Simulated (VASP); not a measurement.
# SnGeTe2 (R-3m) in VASP: single point with PBE

Aim: the single point of SnGeTe2 with PBE.

Program: VASP 6.6.1. These are calculated values, not measurements. Logs are shortened: lines on timing, memory, paths and dates and some standing lists are left out, and cuts for length are marked.

## 1. The cell of the first run

The structure is trigonal, space group R-3m (No. 166). Conventional cell: a = 4.362 Å, b = 4.362 Å, c = 21.444 Å, α = 90.00°, β = 90.00°, γ = 120.00°. Within 4.0 Å of Ge (site symmetry -3m) lie 6 Te at 3.02 Å. Within 4.2 Å of Sn (site symmetry -3m) lie 6 Te at 3.16 Å. Te (site symmetry 3m) has 3 Ge at 3.02 Å and 3 Sn at 3.16 Å within 4.0 Å.

## 2. Single point, PBE

Input file INCAR:

```
SYSTEM = SnGeTe2
ALGO     = Normal         ! electronic algorithm
EDIFF    = 1E-6           ! SCF threshold, eV
ENCUT    = 520            ! plane-wave cutoff, eV
GGA      = PE             ! functional
ISIF     = 2              ! what is computed and relaxed
ISMEAR   = 0              ! smearing method
LASPH    = .True.         ! aspherical terms in the spheres
LCHARG   = .False.        ! write CHGCAR
LREAL    = .False.        ! projectors in reciprocal space
LWAVE    = .False.        ! write WAVECAR
NBANDS   = 28             ! bands
NELM     = 80             ! most SCF steps
PREC     = Accurate       ! precision mode
SIGMA    = 0.01           ! smearing width, eV
```

Input file KPOINTS:

```
k-points
0
Gamma
  4 4 4
  0 0 0
```

Input file POSCAR:

```
SnGeTe2
1.0
    2.1809661033      1.2591813668      7.1479258129
   -2.1809661033      1.2591813668      7.1479258129
    0.0000000000     -2.5183627337      7.1479258129
Ge Sn Te
1 1 2
Direct
    1.0000000000      0.0000000000      0.0000000000
    0.5000000000      0.5000000000      0.5000000000
    0.2557924948      0.2557924948      0.2557924948
    0.7442075052      0.7442075052      0.7442075052
```

Potentials or basis: VASP PAW PBE potentials, release 64 (Ge_d, Sn_d, Te).

Started as:

```bash
cat potpaw_PBE.64/Ge_d/POTCAR potpaw_PBE.64/Sn_d/POTCAR potpaw_PBE.64/Te/POTCAR > POTCAR
mpirun -np 1 vasp_std > vasp.out
```

OUTCAR:

```text
SYSTEM = SnGeTe2
   EDIFF = 1E-6
   ENCUT = 520
   GGA = PE
   ISIF = 2
   ISMEAR = 0
   LASPH = .True.
   LREAL = .False.
   NELM = 80
   PREC = Accurate

 ion  position               nearest neighbor table
   1  0.000  0.000  0.000-   4 3.02   4 3.02   3 3.02   3 3.02   4 3.02   3 3.02
   2  0.500  0.500  0.500-   3 3.16   3 3.16   4 3.16   4 3.16   3 3.16   4 3.16
   3  0.256  0.256  0.256-   1 3.02   1 3.02   1 3.02   2 3.16   2 3.16   2 3.16
   4  0.744  0.744  0.744-   1 3.02   1 3.02   1 3.02   2 3.16   2 3.16   2 3.16

  LATTYP: Found a trigonal (rhomboedric) cell.
 ALAT       =     7.5785878820
 COS(alpha) =     0.8343653307

  Lattice vectors:

 A1 = (   2.1809661033,   1.2591813668,   7.1479258129)
 A2 = (  -2.1809661033,   1.2591813668,   7.1479258129)
 A3 = (   0.0000000000,  -2.5183627337,   7.1479258129)

Analysis of symmetry for initial positions (statically):
=====================================================================
 Subroutine PRICEL returns:
 Original cell was already a primitive cell.

 Routine SETGRP: Setting up the symmetry group for a
 trigonal (rhombohedral) supercell.

 Subroutine GETGRP returns: Found 12 space group operations
 (whereof 12 operations were pure point group operations)
 out of a pool of 12 trial point group operations.

The static configuration has the point symmetry D_3d.

Analysis of symmetry for dynamics (positions and initial velocities):
=====================================================================
 Subroutine PRICEL returns:
 Original cell was already a primitive cell.

 Routine SETGRP: Setting up the symmetry group for a
 trigonal (rhombohedral) supercell.

 Subroutine GETGRP returns: Found 12 space group operations
 (whereof 12 operations were pure point group operations)
 out of a pool of 12 trial point group operations.

The dynamic configuration has the point symmetry D_3d.

 Subroutine INISYM returns: Found 12 space group operations
 (whereof 12 operations are pure point group operations),
 and found     1 'primitive' translations

----------------------------------------------------------------------------------------

                                     Primitive cell

  volume of cell :     117.7792

  direct lattice vectors                    reciprocal lattice vectors
     2.180966103  1.259181367  7.147925813     0.229256199  0.132361128  0.046633575
    -2.180966103  1.259181367  7.147925813    -0.229256199  0.132361128  0.046633575
     0.000000000 -2.518362734  7.147925813     0.000000000 -0.264722257  0.046633575

  length of vectors
     7.578587882  7.578587882  7.578587882     0.268798370  0.268798370  0.268798370

  position of ions in fractional coordinates (direct lattice)
     0.000000000  0.000000000  0.000000000
     0.500000000  0.500000000  0.500000000
     0.255792495  0.255792495  0.255792495
     0.744207505  0.744207505  0.744207505

  ion indices of the primitive-cell ions
   primitive index   ion index
                 1           1
                 2           2
                 3           3
                 4           4

----------------------------------------------------------------------------------------

 KPOINTS: k-points

Automatic generation of k-mesh.
 Grid dimensions read from file:
 generate k-points for:    4    4    4

 Generating k-lattice:

  Cartesian coordinates                     Fractional coordinates (reciprocal lattice)
     0.057314050  0.033090282  0.011658394     0.250000000  0.000000000  0.000000000
    -0.057314050  0.033090282  0.011658394     0.000000000  0.250000000  0.000000000
     0.000000000 -0.066180564  0.011658394     0.000000000  0.000000000  0.250000000

  Length of vectors
     0.067199592  0.067199592  0.067199592

  Shift w.r.t. Gamma in fractional coordinates (k-lattice)
     0.000000000  0.000000000  0.000000000

 Subroutine IBZKPT returns following result:
 ===========================================

 Found     13 irreducible k-points:

 Following reciprocal coordinates:
            Coordinates               Weight
  0.000000  0.000000  0.000000      1.000000
  0.250000  0.000000  0.000000      6.000000
  0.500000  0.000000  0.000000      3.000000
  0.250000  0.250000  0.000000      6.000000
  0.500000  0.250000  0.000000     12.000000
 -0.250000  0.250000  0.000000      6.000000
  0.500000  0.500000  0.000000      3.000000
  0.250000  0.250000  0.250000      2.000000
  0.500000  0.250000  0.250000      6.000000
 -0.250000  0.250000  0.250000      6.000000
  0.500000  0.500000  0.250000      6.000000
 -0.250000  0.500000  0.250000      6.000000
  0.500000  0.500000  0.500000      1.000000
   k-points           NKPTS =     13   k-points in BZ     NKDIM =     13   number of bands    NBANDS=     28
   number of dos      NEDOS =    301   number of ions     NIONS =      4
   total plane-waves  NPLWV = 175616
   dimension x,y,z NGX =    56 NGY =   56 NGZ =   56
   dimension x,y,z NGXF=   112 NGYF=  112 NGZF=  112
   ions per type =               1   1   2
   NGX,Y,Z   is equivalent  to a cutoff of  12.28, 12.28, 12.28 a.u.
   NGXF,Y,Z  is equivalent  to a cutoff of  24.57, 24.57, 24.57 a.u.
 SYSTEM =  SnGeTe2
   PREC   = accura    normal or accurate (medium, high low for compatibility)
   ISTART =      0    job   : 0-new  1-cont  2-samecut
   ICHARG =      2    charge: 1-file 2-atom 10-const
   ISPIN  =      1    spin polarized calculation?
   LNONCOLLINEAR =      F non collinear calculations
   LSORBIT =      F    spin-orbit coupling
   LASPH  =      T    aspherical Exc in radial PAW
   ENCUT  =  520.0 eV  38.22 Ry    6.18 a.u.  14.09 14.09 14.09*2*pi/ulx,y,z
   NELM   =     80;   NELMIN=  2; NELMDL= -5     # of ELM steps
   EDIFF  = 0.1E-05   stopping-criterion for ELM
   LREAL  =      F    real-space projection
   EDIFFG = 0.1E-04   stopping-criterion for IOM
   NSW    =      0    number of steps for IOM
   IBRION =     -1    ionic relax: 0-MD 1-quasi-New 2-CG
   NFREE  =      0    steps in history (QN), initial steepest desc. (CG)
   ISIF   =      2    stress and relaxation
   ISYM   =      2    0-nonsym 1-usesym 2-fastsym
   POTIM  = 0.5000    time-step for ionic-motion
   TEBEG  =    0.0;   TEEND  =   0.0 temperature during run
   PSTRESS=    0.0 pullay stress
   NELECT =      40.0000    total number of electrons
   NUPDOWN=      -1.0000    fix difference up-down
   EMIN   =  10.00;   EMAX   =-10.00  energy-range for DOS
   EFERMI =   0.00;   METHOD = LEGACY
   ISMEAR =     0;   SIGMA  =   0.01  broadening in eV -4-tet -1-fermi 0-gaus
   EFERMI_NEDOS =   21; number of points for ismear=-14 and -15
   IALGO  =     38    algorithm
   IMIX   =      4    mixing-type and parameters
     AMIX     =   0.40;   BMIX     =  1.00
     AMIX_MAG =   1.60;   BMIX_MAG =  1.00
  volume/ion in A,a.u.               =      29.44       198.70
  Fermi-wavevector in a.u.,A,eV,Ry     =   1.142191  2.158428 17.750159  1.304600
  Thomas-Fermi vector in A             =   2.278889
   LORBIT       =      0    0 simple, 1 ext, 2 COOP (PROOUT), +10 PAW based schemes
   GGA     = PE    functional components
   LHFCALC =     F    Hartree Fock is set to
   AEXX    =    0.0000 exact exchange contribution
   IVDW    =     0    specifies the selected vdW correction
   LEPSILON=     F    determine dielectric tensor
   LRPA    =     F    only Hartree local field effects (RPA)
 non-spin polarized calculation
 Gauss-broadening in eV      SIGMA  =   0.01
  energy-cutoff  :      520.00
  volume of cell :      117.78
 maximum number of plane-waves:      3184
   NGX = 29   NGY = 29   NGZ = 29

 number of electron      40.0000002 magnetization

 Free energy of the ion-electron system (eV)
  ---------------------------------------------------
  ext. energy  EPLUGINS =         0.00000000
  ---------------------------------------------------
  free energy    TOTEN  =       -15.33203918 eV

  energy without entropy =      -15.33203918  energy(sigma->0) =      -15.33203918

 E-fermi :   6.5198     XC(G=0):  -9.5963

 val. band max:        6.3907847957   @ k =   0.0000   0.0000   0.0000
 cond. band min:       6.6179300861   @ k =   0.5000   0.5000   0.0000
 fundamental gap:      0.2271452903
 Fermi energy:         6.5198493733

 k-point     1 :       0.0000    0.0000    0.0000
  band No.  band energies     occupation
      1     -18.6720      2.00000
      2     -18.6720      2.00000
      3     -18.6623      2.00000
      4     -18.6623      2.00000
      5     -18.6582      2.00000
      6     -15.4107      2.00000
[... 20 lines left out ...]
     27      11.4464      0.00000
     28      11.4852      0.00000

 k-point     2 :       0.2500    0.0000    0.0000
  band No.  band energies     occupation
      1     -18.6726      2.00000
      2     -18.6711      2.00000
      3     -18.6629      2.00000
      4     -18.6624      2.00000
      5     -18.6577      2.00000
      6     -15.4138      2.00000
[... 20 lines left out ...]
     27      11.0331      0.00000
     28      12.5780      0.00000

 k-point     3 :       0.5000    0.0000    0.0000
  band No.  band energies     occupation
      1     -18.6732      2.00000
      2     -18.6702      2.00000
      3     -18.6634      2.00000
      4     -18.6624      2.00000
      5     -18.6571      2.00000
      6     -15.4177      2.00000
[... 20 lines left out ...]
     27      10.8556      0.00000
     28      10.8751      0.00000

 k-point     4 :       0.2500    0.2500    0.0000
  band No.  band energies     occupation
      1     -18.6726      2.00000
      2     -18.6711      2.00000
      3     -18.6629      2.00000
      4     -18.6624      2.00000
      5     -18.6577      2.00000
      6     -15.4138      2.00000
[... 237 lines left out ...]
     27      10.3526      0.00000
     28      11.9856      0.00000

 k-point    12 :      -0.2500    0.5000    0.2500
  band No.  band energies     occupation
      1     -18.6724      2.00000
      2     -18.6709      2.00000
      3     -18.6632      2.00000
      4     -18.6627      2.00000
      5     -18.6571      2.00000
      6     -15.4138      2.00000
[... 20 lines left out ...]
     27      11.1447      0.00000
     28      11.1906      0.00000

 k-point    13 :       0.5000    0.5000    0.5000
  band No.  band energies     occupation
      1     -18.6720      2.00000
      2     -18.6720      2.00000
      3     -18.6623      2.00000
      4     -18.6623      2.00000
      5     -18.6582      2.00000
      6     -15.4107      2.00000
[... 20 lines left out ...]
     27      11.5597      0.00000
     28      12.2056      0.00000

------------------------ aborting loop because EDIFF is reached ----------------------------------------

  FORCE on cell =-STRESS in cart. coord.  units (eV):
  Direction    XX          YY          ZZ          XY          YZ          ZX
  --------------------------------------------------------------------------------------
  -------------------------------------------------------------------------------------
  Total        0.6763854      0.6763854      0.6205365      0.0000000     -0.0000000      0.0000000
  in kB        9.2010274      9.2010274      8.4413024      0.0000000     -0.0000000      0.0000000
  external PRESSURE =       8.9477858 kB  Pullay stress =       0.0000000 kB

 VOLUME and BASIS-vectors are now :
 -----------------------------------------------------------------------------
  energy-cutoff  :      520.00
  volume of cell :      117.78
      direct lattice vectors                 reciprocal lattice vectors
     2.180966103  1.259181367  7.147925813     0.229256199  0.132361128  0.046633575
    -2.180966103  1.259181367  7.147925813    -0.229256199  0.132361128  0.046633575
     0.000000000 -2.518362734  7.147925813     0.000000000 -0.264722257  0.046633575

 POSITION                                       TOTAL-FORCE (eV/Angst)
 -----------------------------------------------------------------------------------
      0.00000      0.00000      0.00000         0.000000      0.000000     -0.000000
      0.00000     -0.00000     10.72189         0.000000      0.000000     -0.000000
      0.00000     -0.00000      5.48516         0.000000     -0.000000      0.068664
      0.00000     -0.00000     15.95862         0.000000      0.000000     -0.068664
 -----------------------------------------------------------------------------------
    total drift:                               -0.000000     -0.000000      0.000000

  FREE ENERGIE OF THE ION-ELECTRON SYSTEM (eV)
  ---------------------------------------------------
  free  energy   TOTEN  =       -15.3320391773 eV

  energy  without entropy=      -15.3320391773  energy(sigma->0) =      -15.33203918
```

Run time: 37 s. Hardware: 1 thread of Intel Xeon 6975P-C (Granite Rapids), shared host; peak memory 0.41 GiB.

What came out:

| Item | Value |
| --- | --- |
| Free energy | -15.3320 eV |
| Pressure | 0.9 GPa |
| Largest force | 0.069 eV/Å |
| Band gap on the k mesh | 0.23 eV, indirect (least direct gap 0.26 eV) |

Forces on the atoms (eV/Å):
```
Ge   0.000  0.000  0.000
Sn   0.000  0.000  0.000
Te   0.000  0.000  0.069
Te   0.000  0.000 -0.069
```

Stress tensor (GPa, compression positive):
```
0.92 0.00 0.00
0.00 0.92 0.00
0.00 0.00 0.84
```

Levels at points of the mesh, in eV from the valence-band top:
| k point | band 16 | band 17 | band 18 | band 19 | band 20 | band 21 | band 22 | band 23 | band 24 | band 25 |
| --- | --- | --- | --- | --- | --- | --- | --- | --- | --- | --- |
| (0.00, 0.00, 0.00) | -1.92 | -1.90 | -1.53 | -1.53 | 0.00 | 0.26 | 0.40 | 0.40 | 3.45 | 3.45 |
| (0.50, 0.00, 0.00) | -3.91 | -3.12 | -2.67 | -2.61 | -2.25 | 2.73 | 2.79 | 2.90 | 2.92 | 4.09 |
| (0.50, 0.50, 0.00) | -3.62 | -3.59 | -1.52 | -1.50 | -0.04 | 0.23 | 0.36 | 0.38 | 2.46 | 5.04 |
| (0.50, 0.50, 0.50) | -1.86 | -1.74 | -1.74 | -1.35 | -0.42 | 1.45 | 1.45 | 1.68 | 1.87 | 1.87 |

Caveat: the k points lie up to 0.42 Å⁻¹ apart; spin-orbit coupling is left out, which moves the levels of the heavy elements.
